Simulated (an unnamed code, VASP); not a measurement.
## Two plane-wave programs on ScC2

```xyz
6
Lattice="2.7142 0.0000 0.0000 -1.3571 2.3505 0.0000 0.0000 0.0000 8.5355" Properties=species:S:1:pos:R:3 pbc="T T T"
Sc    0.0000    1.5670    2.1339
Sc    1.3571    0.7835    6.4016
C     0.0000    1.5670    4.4791
C     1.3571    0.7835    0.2114
C     0.0000    1.5670    8.3241
C     1.3571    0.7835    4.0564
```

Alike in both runs: functional PBE; k mesh 18 × 18 × 6; occupations gaussian, width 0.1 eV; no spin polarisation.

The unnamed code relaxed the structure, and its values are those at the end. VASP's run is a single point on that final structure, the one shown.

```csv
,VASP,unnamed code
version,VASP 6.6.1,unnamed code
potentials or method,"VASP PAW PBE potentials, release 64 (Sc_sv, C)","scalar-relativistic, plane waves, PAW"
plane-wave cutoff (eV),520,420
valence electrons in the cell,38,38
```

|  | VASP | unnamed code | unnamed code less VASP |
| --- | --- | --- | --- |
| gap on the k mesh at the Fermi level (eV) | none | none | - |
| pressure (GPa) | 0.7 | 0.0 | -0.74 |

A gap of «none» marks a metal or a gap that the smearing closes. With one functional, cell and mesh, what is left measures potentials, basis and numerics.

Cost of the runs:

- unnamed code: 39 s of wall time on 1 thread of an Arm Neoverse V2, started by `dft run input.yaml --threads 1 --pin off --max-ram 2560MiB --backend cpu --events-out ev --progress --plain --runs-dir out`.

Each time is that of a single run on a host shared with other jobs, which can slow it. The unnamed code's time covers its whole relaxation, of 4 steps. The unnamed code was a development build. These times show the scale of the cost.
